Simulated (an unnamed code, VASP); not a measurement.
Ru in VASP and in the unnamed code

Contents of INCAR:

```
SYSTEM = Ru
ALGO = Normal
EDIFF = 1E-6
EDIFFG = -0.005
ENCUT = 600
GGA = CA
IBRION = 2
ISIF = 3
ISMEAR = -1
LASPH = .True.
LCHARG = .False.
LREAL = .False.
LWAVE = .False.
NELM = 80
NSW = 60
PREC = Accurate
SIGMA = 0.05
```

File KPOINTS:

```
k-points
0
Gamma
  18 18 10
  0 0 0
```

The input POSCAR:

```
Ru
1.0
    2.6844463720      0.0000000000      0.0000000000
   -1.3422231860      2.3247987533      0.0000000000
    0.0000000000      0.0000000000      4.3488031227
Ru
2
Direct
    0.3333333333      0.6666666667      0.2500000000
    0.6666666667      0.3333333333      0.7500000000
```

Input for the unnamed code:

```yaml
crystal:
  lattice:
    - [2.684446372, 0.0, 0.0]
    - [-1.342223186, 2.3247987533, 0.0]
    - [0.0, 0.0, 4.3488031227]
  atoms:
    - { symbol: Ru, position: [0.3333333333, 0.6666666667, 0.25] }
    - { symbol: Ru, position: [0.6666666667, 0.3333333333, 0.75] }
kpoints:
  mp_grid: { grid: [18, 18, 10] }
scf:
  occupations: { method: fermi_dirac, width: 0.05 }
hamiltonian:
  xc: lda
  pseudopotentials: { kind: paw }
output:
  forces: true
  stress: true
relax:
  f_tol: 0.005
  max_steps: 40
  cell: {}
```

Alike in both runs: task relaxation of cell and atoms; functional LDA; k mesh 18 × 18 × 10; occupations fermi-dirac, width 0.05 eV; no spin polarisation.

|  | VASP | unnamed code |
| --- | --- | --- |
| version | VASP 6.6.1 | unnamed code |
| potentials or method | VASP PAW LDA potentials, release 64 (Ru_pv) | PAW with the unnamed code's default frozen-core files, scalar-relativistic |
| plane-wave cutoff (eV) | 600 | 420 |
| valence electrons in the cell | 28 | 32 |

```tsv
	VASP	unnamed code	unnamed code less VASP
relaxed volume (Å³/atom)	13.12	13.09	-0.035
relaxed length of the cell vector where the two differ most in proportion (Å)	4.230	4.226	-0.0040
```

LDA's correlation is that of Perdew and Zunger in VASP and of Perdew and Wang (1992) in the unnamed code. VASP's potentials hold 28 valence electrons a cell and the unnamed code's 32, so a difference there can come from the potentials and not from the codes.

Cost of the runs:

- unnamed code: 22 s of wall time on 1 thread of an Intel Xeon Platinum 8488C (Sapphire Rapids), started by `dft run input.yaml --threads 1 --pin off --max-ram 2048MiB --backend cpu --events-out ev --progress --plain --runs-dir out`.

Each run was timed once on a shared host, so it is rough. The unnamed code's time covers its whole relaxation, of 6 steps. The unnamed code was a development build. These times show the scale of the cost.
